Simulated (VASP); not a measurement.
Here is a VASP 6.6.1 calculation.

Contents of INCAR:

```
SYSTEM = TlBi
ALGO = Normal
EDIFF = 1E-6
ENCUT = 500
GGA = CA
GGA_COMPAT = .FALSE.
ISIF = 2
ISMEAR = -1
LASPH = .TRUE.
LCHARG = .FALSE.
LREAL = .FALSE.
LWAVE = .FALSE.
NBANDS = 21
NELM = 120
PREC = Accurate
SIGMA = 0.1
```

KPOINTS

```
k-points
0
G
  7 7 7
  0 0 0
```

Contents of POSCAR:

```
TlBi
1.0
    3.9917090000      0.0000000000      0.0000000000
    0.0000000000      3.9917090000      0.0000000000
    0.0000000000      0.0000000000      3.9917090000
Tl Bi
1 1
Direct
    0.0000000000      0.0000000000      0.0000000000
    0.5000000000      0.5000000000      0.5000000000
```

Potentials or basis: VASP PAW LDA potentials, release 64 (Tl_d, Bi_d).

Launch:

```sh
$ cat potpaw_LDA.64/Tl_d/POTCAR potpaw_LDA.64/Bi_d/POTCAR > POTCAR
$ mpirun -np 1 vasp_std > vasp.out
```

(1) Estimate the pressure.

(2) Estimate the band gap on the k mesh.

Results:

(1) -4.3 GPa.

(2) zero (bands 14 and 15 overlap by 2.90 eV).

Caveat: the cell stands under tension; spin-orbit coupling is left out, which moves the levels of the heavy elements.

Run time: the LDA single point behind this (2 atoms in its input) needed 14 s of wall time on one MPI rank of Intel Xeon 8481C. The host was shared, so the time is rough.
